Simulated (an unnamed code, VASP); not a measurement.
Mg in VASP and in the unnamed code

```
Mg
1.0
     1.61365    0.93164    7.80120
    -1.61365    0.93164    7.80120
     0.00000   -1.86329    7.80120
Mg
3
Direct
  0.77806 0.77806 0.77806
  0.22194 0.22194 0.22194
  0.00000 0.00000 0.00000
```

Alike in both runs: task single point; functional PBE; k mesh 10 × 10 × 10; occupations fermi-dirac, width 0.05 eV; no spin polarisation.

```csv
,VASP,unnamed code
version,VASP 6.6.1,unnamed code
potentials or method,"VASP PAW PBE potentials, release 64 (Mg)",unnamed-code PAW
plane-wave cutoff (eV),520,420
valence electrons in the cell,6,30
```

|  | VASP | unnamed code | unnamed code less VASP |
| --- | --- | --- | --- |
| gap on the k mesh at the Fermi level (eV) | none | none | - |
| pressure (GPa) | -0.8 | -0.6 | +0.12 |
| traceless stress, the component that is largest in VASP (GPa) | 0.89 | 0.89 | +0.001 |
| rms of the force components (eV/Å) | 0.007 | 0.007 | 0.0000 |

Atom by atom the forces differ by 0.000 eV/Å (rms over components). A gap of «none» marks a metal or a gap that the smearing closes. With one functional, cell and mesh, what is left measures potentials, basis and numerics. VASP's potentials hold 6 valence electrons a cell and the unnamed code's 30, so a difference there can come from the potentials and not from the codes.

Time and hardware:

|  | VASP | unnamed code |
| --- | --- | --- |
| wall time | not given | 4.5 s |
| run on | 1 core | 2 threads |
| processor | Intel Xeon 8259CL | Arm Neoverse V1 |
| launch command | `mpirun -np 1 vasp_std > vasp.out` | `dft run input.yaml --threads 2 --pin off --max-ram 5120MiB --backend cpu --events-out ev --progress --plain --runs-dir out` |

Each run was timed once on a host shared with other jobs, which can slow it. A time includes anything else that the run computed. The unnamed code was a development build.
